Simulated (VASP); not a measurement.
# Al15CuN15 (a cell with a defect) in VASP: a series of runs, part 3 of 3

VASP 6.6.1. Earlier steps stand in the parts before.

### 4 Single point, PBE

The input, INCAR:

```
SYSTEM = Al15CuN15
  PREC = Accurate
  ENCUT = 520
  EDIFF = 1E-6
  ISMEAR = -1
  SIGMA = 0.01
  LREAL = Auto
  LASPH = .TRUE.
  NELM = 120
  ALGO = Normal
  ISIF = 2
  LWAVE = .FALSE.
  LCHARG = .FALSE.
  GGA = PE
  NBANDS = 86
  NELECT = 130.0
  GGA_COMPAT = .FALSE.
```

The input, KPOINTS:

```
regular mesh
0
G
  1 1 1
  0 0 0
```

The input, POSCAR:

```
Al15CuN15
1.0
    6.2604124029      0.0000000578      0.0000000000
   -3.1302062515      5.4216761502      0.0000000000
    0.0000000000      0.0000000000     10.0361163407
Al Cu N
15 1 15
Direct
    0.3292549631      0.1666025473      0.1963399789
    0.3339603247      0.1620851940      0.7553261850
    0.1601267251      0.3358406296      0.9938745676
    0.3323902758      0.6678325284      0.2505646347
    0.1458590559      0.7923934851      0.5101323404
    0.3360309386      0.6604731693      0.7514222810
    0.1590366097      0.8219736920      0.9974135278
    0.8281865672      0.1636444112      0.2504711105
    0.7048951274      0.3509099249      0.5102206919
    0.8356736245      0.1600538371      0.7515729545
    0.6740308608      0.3369721320      0.9976066752
    0.8284194454      0.6673961229      0.2498665950
    0.6609589409      0.8358297409      0.5023034455
    0.8295172269      0.6668299829      0.7524610620
    0.6636866190      0.8321776865      1.0013125789
    0.1545472683      0.3428042111      0.5117962645
    0.1614771340      0.3347396504      0.1874167841
    0.3315899283      0.1645302404      0.9509366211
    0.1714087574      0.3243037994      0.7054608620
    0.3398477561      0.6888297271      0.4352496143
    0.1597758121      0.8265594609      0.1893958478
    0.3318039475      0.6686754538      0.9401702078
    0.1674101826      0.8284780865      0.6932114843
    0.8080063227      0.1567412204      0.4351671469
    0.6691267392      0.3357934235      0.1894575685
    0.8271076519      0.1640454319      0.9402455277
    0.6677039646      0.3288659466      0.6932358762
    0.8282815669      0.6680479303      0.4410218749
    0.6648772036      0.8308638968      0.1892042015
    0.8288696587      0.6671577158      0.9396918788
    0.6666164311      0.8295045374      0.6909717291
```

Potentials or basis: VASP PAW PBE potentials, release 64 (Al, Cu, N).

Launch:

```sh
cat potpaw_PBE.64/Al/POTCAR potpaw_PBE.64/Cu/POTCAR potpaw_PBE.64/N/POTCAR > POTCAR
mpirun -np 1 vasp_gam > vasp.out
```

OUTCAR:

```text
SYSTEM = Al15CuN15
   PREC = Accurate
   ENCUT = 520
   EDIFF = 1E-6
   ISMEAR = -1
   LREAL = Auto
   LASPH = .TRUE.
   NELM = 120
   ISIF = 2
   GGA = PE
   NELECT = 130.0

 ion  position               nearest neighbor table
   1  0.329  0.167  0.196-  17 1.82  25 1.84  21 1.84  18 2.46  11 2.73   7 2.73   3 2.74   8 3.17
                             4 3.18  12 3.18  12 3.18   4 3.18   8 3.18
   2  0.334  0.162  0.755-  19 1.83  23 1.91  27 1.91  18 1.96   3 3.05   7 3.05  11 3.05  10 3.11
                             6 3.11  14 3.13  14 3.13   6 3.15  10 3.15   5 3.17   9 3.18
   3  0.160  0.336  0.994-  22 1.88  26 1.88  18 1.91  17 1.94   1 2.74  10 3.00   6 3.00   2 3.05
                            11 3.05   7 3.05  15 3.13  15 3.13   8 3.14   4 3.14   7 3.21  11 3.21
   4  0.332  0.668  0.251-  20 1.86  21 1.90  29 1.91  17 1.91  15 3.08  13 3.09   7 3.10   8 3.10
                            12 3.11   5 3.11   3 3.14  12 3.15   8 3.16   1 3.18   1 3.18
   5  0.146  0.792  0.510-  20 1.80  23 1.85  28 1.87   9 2.76  16 2.84  14 2.98   6 2.99  13 3.10
                             4 3.11  12 3.14   2 3.17  13 3.18
   6  0.336  0.660  0.751-  19 1.88  31 1.89  22 1.90  23 1.92  16 2.96   5 2.99   3 3.00  13 3.06
                            14 3.07  15 3.07   7 3.08   2 3.11  10 3.13  10 3.13   2 3.15  14 3.19
   7  0.159  0.822  0.997-  22 1.86  30 1.88  18 1.91  21 1.93   1 2.73  11 3.04  14 3.04   3 3.05
[... 338 lines left out ...]
 [bands above 77 left out]

------------------------ aborting loop because EDIFF is reached ----------------------------------------

  FORCE on cell =-STRESS in cart. coord.  units (eV):
  Direction    XX          YY          ZZ          XY          YZ          ZX
  --------------------------------------------------------------------------------------
  -------------------------------------------------------------------------------------
  Total        4.9522048      5.0316418    -16.2113668      0.1032038     -1.1886751      2.0366273
  in kB       23.2920101     23.6656314    -76.2479213      0.4854049     -5.5907691      9.5789949
  external PRESSURE =      -9.7634266 kB  Pullay stress =       0.0000000 kB

 VOLUME and BASIS-vectors are now :
 -----------------------------------------------------------------------------
  energy-cutoff  :      520.00
  volume of cell :      340.65
      direct lattice vectors                 reciprocal lattice vectors
     6.260412403  0.000000058  0.000000000     0.159733885  0.092222403  0.000000000
    -3.130206252  5.421676150  0.000000000    -0.000000002  0.184444804  0.000000000
     0.000000000  0.000000000 10.036116341     0.000000000  0.000000000  0.099640136

 POSITION                                       TOTAL-FORCE (eV/Angst)
 -----------------------------------------------------------------------------------
      1.53977      0.90327      1.97049         0.296521     -0.185980      0.155437
      1.58337      0.87877      7.58054         0.384727     -0.210117     -0.679768
     -0.04879      1.82082      9.97464        -0.076440      0.043053     -0.232311
     -0.00955      3.62077      2.51470         0.005371      0.025683     -0.555200
     -1.56722      4.29610      5.11975        -0.193478      0.725942     -0.390723
      0.03628      3.58087      7.54136         0.035972      0.202363     -0.360253
[... 23 lines left out ...]
      3.10072      3.61711      9.43086         0.289600     -0.168679      0.296129
      1.57677      4.49731      6.93467        -0.233016      0.141479      0.332753
 -----------------------------------------------------------------------------------
    total drift:                               -0.017599      0.011614      0.007595

  FREE ENERGIE OF THE ION-ELECTRON SYSTEM (eV)
  ---------------------------------------------------
  free  energy   TOTEN  =      -220.8860655797 eV

  energy  without entropy=     -220.8716289382  energy(sigma->0) =     -220.87884726
```

OSZICAR:

```text
N       E                     dE             d eps       ncg     rms          rms(c)
DAV:   1     0.130420873562E+04    0.13042E+04   -0.62804E+04   172   0.152E+03
DAV:   2    -0.594185583402E+02   -0.13636E+04   -0.12518E+04   212   0.381E+02
DAV:   3    -0.256000105100E+03   -0.19658E+03   -0.18910E+03   196   0.160E+02
[... 22 lines left out ...]
DAV:  26    -0.220886449919E+03    0.23270E-04   -0.88572E-07   104   0.823E-03    0.315E-01
DAV:  27    -0.220886284204E+03    0.16572E-03   -0.10825E-05   232   0.353E-02    0.241E-01
DAV:  28    -0.220886069097E+03    0.21511E-03   -0.47116E-05   256   0.442E-02    0.104E-01
DAV:  29    -0.220886065762E+03    0.33351E-05   -0.27258E-05   248   0.351E-02    0.121E-01
DAV:  30    -0.220886065580E+03    0.18224E-06   -0.43627E-07   104   0.817E-03
   1 F= -.22088607E+03 E0= -.22087885E+03  d E =-.144366E-01
```

stdout:

```text
POSCAR found type information on POSCAR AlCuN
 POSCAR found :  3 types and      31 ions
 scaLAPACK will be used
 LDA part: xc-table for (Slater+PW92), standard interpolation
 POSCAR, INCAR and KPOINTS ok, starting setup
 FFT: planning ... GRIDC
 FFT: planning ... GRID_SOFT
 FFT: planning ... GRID
 WAVECAR not read
 entering main loop
 the old and the new charge density differ
 old charge density:   131.00000 new  130.00000
    0.524E+01
```

It took 3.2 min on 1 thread of Intel Xeon 8481C, shared host; peak memory 0.41 GiB.

What came out:

- Free energy: -220.8861 eV
- Largest force: 0.862 eV/Å

Forces on the atoms (eV/Å):
```
Al   0.297 -0.186  0.155
Al   0.385 -0.210 -0.680
Al  -0.076  0.043 -0.232
Al   0.005  0.026 -0.555
Al  -0.193  0.726 -0.391
Al   0.036  0.202 -0.360
Al  -0.143  0.149 -0.252
Al  -0.007 -0.026 -0.547
Al  -0.742 -0.209 -0.386
Al  -0.186 -0.136 -0.371
Al  -0.202  0.050 -0.280
Al   0.244 -0.141 -0.394
Al   0.136 -0.093 -0.286
Al   0.219 -0.142 -0.465
Al  -0.108  0.060 -0.539
Cu   0.064 -0.045 -0.080
N    0.067 -0.050  0.163
N    0.098 -0.063  0.727
N   -0.073  0.060  0.702
N    0.168  0.179  0.531
N   -0.138  0.361 -0.209
N    0.150 -0.287  0.287
N   -0.131 -0.023  0.547
N   -0.075 -0.230  0.540
N   -0.376 -0.033 -0.205
N    0.336  0.023  0.300
N   -0.033  0.122  0.547
N    0.437 -0.237  0.541
N   -0.214  0.138  0.563
N    0.290 -0.169  0.296
N   -0.233  0.141  0.333
```

Levels at points of the mesh, in eV from the Fermi level:
```tsv
k point	band 63	band 64	band 65	band 66	band 67	band 68
(0.00, 0.00, 0.00)	-1.32	-0.60	-0.02	0.02	2.92	3.39
```

Caveat: the k points lie up to 1.16 Å⁻¹ apart, too coarse for converged energies, forces and pressures; the cell carries a net charge on a neutralising background, which shifts energy and pressure; the cell is charged against a uniform background, so pressure and absolute levels hang on convention.

### 5 Single point, PBE

The input, INCAR:

```
  ALGO = Normal
  EDIFF = 1E-6
  ENCUT = 520
  GGA = PE
  GGA_COMPAT = F
  ISIF = 2
  ISMEAR = 0
  LASPH = T
  LCHARG = T
  LELF = T
  LREAL = Auto
  LVHAR = T
  LWAVE = F
  NBANDS = 86
  NELECT = 130.0
  NELM = 120
  PREC = Accurate
  SIGMA = 0.01
```

The input, KPOINTS:

```
Automatic mesh
0
Gamma
  1 1 1
  0.25 0.25 0.25
```

POSCAR, as its differences from that of step 4:

```diff
@@ -2,5 +2,5 @@
 1.0
-    6.2604124029      0.0000000578      0.0000000000
-   -3.1302062515      5.4216761502      0.0000000000
-    0.0000000000      0.0000000000     10.0361163407
+    6.2604124010      0.0000000606      0.0000000000
+   -3.1302062500      5.4216761488      0.0000000000
+    0.0000000000      0.0000000000     10.0361163400
 Al Cu N
```

Launch:

```sh
cat potpaw_PBE.64/Al/POTCAR potpaw_PBE.64/Cu/POTCAR potpaw_PBE.64/N/POTCAR > POTCAR
mpirun -np 1 vasp_std > vasp.out
```

It took 11 min on 1 thread of Intel Xeon (Emerald Rapids), shared host; peak memory 0.49 GiB.

It converged, with:

```yaml
Free_energy: -231.7177 eV
Largest_force: 0.291 eV/Å
```

Forces in eV/Å, atoms in the order of the input:
```
Al   0.173 -0.117  0.022
Al   0.147 -0.072  0.038
Al  -0.162  0.092 -0.019
Al   0.098 -0.060 -0.034
Al   0.001  0.063  0.069
Al   0.105 -0.095  0.018
Al  -0.088  0.072  0.023
Al   0.117 -0.066 -0.025
Al  -0.063 -0.049  0.074
Al   0.104 -0.047  0.006
Al  -0.108  0.044 -0.004
Al   0.091 -0.053 -0.016
Al  -0.064  0.027  0.056
Al   0.122 -0.085  0.040
Al  -0.143  0.079 -0.002
Cu  -0.015 -0.003 -0.074
N   -0.246  0.129  0.087
N    0.188 -0.115  0.012
N   -0.190  0.132  0.028
N    0.109 -0.124 -0.072
N   -0.114  0.135 -0.062
N    0.204 -0.102  0.013
N   -0.148  0.104  0.067
N    0.165 -0.029 -0.064
N   -0.171  0.062 -0.058
N    0.203 -0.115  0.022
N   -0.154  0.068  0.066
N   -0.017  0.025 -0.099
N   -0.149  0.099  0.011
N    0.172 -0.103 -0.034
N   -0.167  0.103 -0.087
```

Levels at points of the mesh, in eV from the Fermi level:
```csv
k point,band 63,band 64,band 65,band 66,band 67,band 68
"(0.25, 0.25, 0.25)",-1.10,-0.53,-0.10,0.84,3.13,3.72
```

Caveat: the k points lie up to 0.58 Å⁻¹ apart; the cell carries a net charge on a neutralising background, which shifts energy and pressure; the cell is charged against a uniform background, so pressure and absolute levels hang on convention.

### 6 Single point, PBE

INCAR, as its differences from that of step 5:

```diff
@@ -8,6 +8,4 @@
   LASPH = T
-  LCHARG = T
-  LELF = T
+  LCHARG = F
   LREAL = Auto
-  LVHAR = T
   LWAVE = F
```

KPOINTS is that of step 5.

POSCAR, as its differences from that of step 5:

```diff
@@ -2,5 +2,5 @@
 1.0
-    6.2604124010      0.0000000606      0.0000000000
-   -3.1302062500      5.4216761488      0.0000000000
-    0.0000000000      0.0000000000     10.0361163400
+    6.2604124029      0.0000000578      0.0000000000
+   -3.1302062515      5.4216761502      0.0000000000
+    0.0000000000      0.0000000000     10.0361163407
 Al Cu N
```

Potentials or basis: VASP PAW PBE potentials, release 64 (Al, Cu, N).

Launch:

```sh
cat potpaw_PBE.64/Al/POTCAR potpaw_PBE.64/Cu/POTCAR potpaw_PBE.64/N/POTCAR > POTCAR
mpirun -np 1 vasp_std > vasp.out
```

OUTCAR:

```text
EDIFF = 1E-6
   ENCUT = 520
   GGA = PE
   ISIF = 2
   ISMEAR = 0
   LASPH = T
   LREAL = Auto
   NELECT = 130.0
   NELM = 120
   PREC = Accurate

 ion  position               nearest neighbor table
   1  0.329  0.167  0.196-  17 1.82  25 1.84  21 1.84  18 2.46  11 2.73   7 2.73   3 2.74   8 3.17
                             4 3.18  12 3.18  12 3.18   4 3.18   8 3.18
   2  0.334  0.162  0.755-  19 1.83  23 1.91  27 1.91  18 1.96   3 3.05   7 3.05  11 3.05  10 3.11
                             6 3.11  14 3.13  14 3.13   6 3.15  10 3.15   5 3.17   9 3.18
   3  0.160  0.336  0.994-  22 1.88  26 1.88  18 1.91  17 1.94   1 2.74  10 3.00   6 3.00   2 3.05
                            11 3.05   7 3.05  15 3.13  15 3.13   8 3.14   4 3.14   7 3.21  11 3.21
   4  0.332  0.668  0.251-  20 1.86  21 1.90  29 1.91  17 1.91  15 3.08  13 3.09   7 3.10   8 3.10
[... 760 lines left out ...]
  external PRESSURE =     -16.0177348 kB  Pullay stress =       0.0000000 kB

 VOLUME and BASIS-vectors are now :
 -----------------------------------------------------------------------------
  energy-cutoff  :      520.00
  volume of cell :      340.65
      direct lattice vectors                 reciprocal lattice vectors
     6.260412403  0.000000058  0.000000000     0.159733885  0.092222403  0.000000000
    -3.130206252  5.421676150  0.000000000    -0.000000002  0.184444804  0.000000000
     0.000000000  0.000000000 10.036116341     0.000000000  0.000000000  0.099640136

 POSITION                                       TOTAL-FORCE (eV/Angst)
 -----------------------------------------------------------------------------------
      1.53977      0.90327      1.97049         0.172924     -0.116832      0.021921
      1.58337      0.87877      7.58054         0.146713     -0.072019      0.038499
     -0.04879      1.82082      9.97464        -0.161983      0.092107     -0.019449
     -0.00955      3.62077      2.51470         0.097603     -0.059667     -0.034144
     -1.56722      4.29610      5.11975         0.001172      0.063402      0.069209
      0.03628      3.58087      7.54136         0.104719     -0.094866      0.018006
[... 23 lines left out ...]
      3.10072      3.61711      9.43086         0.172382     -0.103450     -0.033648
      1.57677      4.49731      6.93467        -0.166555      0.102557     -0.087205
 -----------------------------------------------------------------------------------
    total drift:                               -0.004303      0.004541      0.009466

  FREE ENERGIE OF THE ION-ELECTRON SYSTEM (eV)
  ---------------------------------------------------
  free  energy   TOTEN  =      -231.7176981528 eV

  energy  without entropy=     -231.7176981528  energy(sigma->0) =     -231.71769815
```

OSZICAR:

```text
N       E                     dE             d eps       ncg     rms          rms(c)
DAV:   1     0.950958789633E+03    0.95096E+03   -0.55660E+04  1032   0.142E+03
DAV:   2    -0.130283559890E+03   -0.10812E+04   -0.10104E+04  1244   0.341E+02
DAV:   3    -0.263998651212E+03   -0.13372E+03   -0.13098E+03  1312   0.127E+02
[... 12 lines left out ...]
DAV:  16    -0.231717688431E+03    0.58097E-03   -0.12443E-03  1584   0.647E-01    0.461E-02
DAV:  17    -0.231717695063E+03   -0.66315E-05   -0.41089E-04  1584   0.161E-01    0.136E-02
DAV:  18    -0.231717701325E+03   -0.62625E-05   -0.52627E-05  1578   0.732E-02    0.167E-02
DAV:  19    -0.231717698823E+03    0.25026E-05   -0.27701E-05  1408   0.998E-02    0.996E-03
DAV:  20    -0.231717698153E+03    0.66984E-06   -0.74722E-06  1274   0.375E-02
   1 F= -.23171770E+03 E0= -.23171770E+03  d E =-.131662E-27
```

Wall time 8.5 min (1 thread of Intel Xeon 8481C, shared host); peak memory 0.49 GiB.

Results:

```
Free energy   : -231.7177 eV
Largest force : 0.291 eV/Å
```

Forces on the atoms (eV/Å):
```
Al   0.173 -0.117  0.022
Al   0.147 -0.072  0.038
Al  -0.162  0.092 -0.019
Al   0.098 -0.060 -0.034
Al   0.001  0.063  0.069
Al   0.105 -0.095  0.018
Al  -0.088  0.072  0.023
Al   0.117 -0.066 -0.025
Al  -0.063 -0.049  0.074
Al   0.104 -0.047  0.006
Al  -0.108  0.044 -0.004
Al   0.091 -0.053 -0.016
Al  -0.064  0.027  0.056
Al   0.122 -0.085  0.040
Al  -0.143  0.079 -0.002
Cu  -0.015 -0.003 -0.074
N   -0.246  0.129  0.087
N    0.188 -0.115  0.012
N   -0.190  0.132  0.028
N    0.109 -0.124 -0.072
N   -0.114  0.135 -0.062
N    0.204 -0.102  0.013
N   -0.148  0.104  0.067
N    0.165 -0.029 -0.064
N   -0.171  0.062 -0.058
N    0.203 -0.115  0.022
N   -0.154  0.068  0.066
N   -0.017  0.025 -0.099
N   -0.149  0.099  0.011
N    0.172 -0.103 -0.034
N   -0.167  0.103 -0.087
```

Caveat: the k points lie up to 0.58 Å⁻¹ apart; the cell carries a net charge on a neutralising background, which shifts energy and pressure; the cell is charged against a uniform background, so pressure and absolute levels hang on convention.
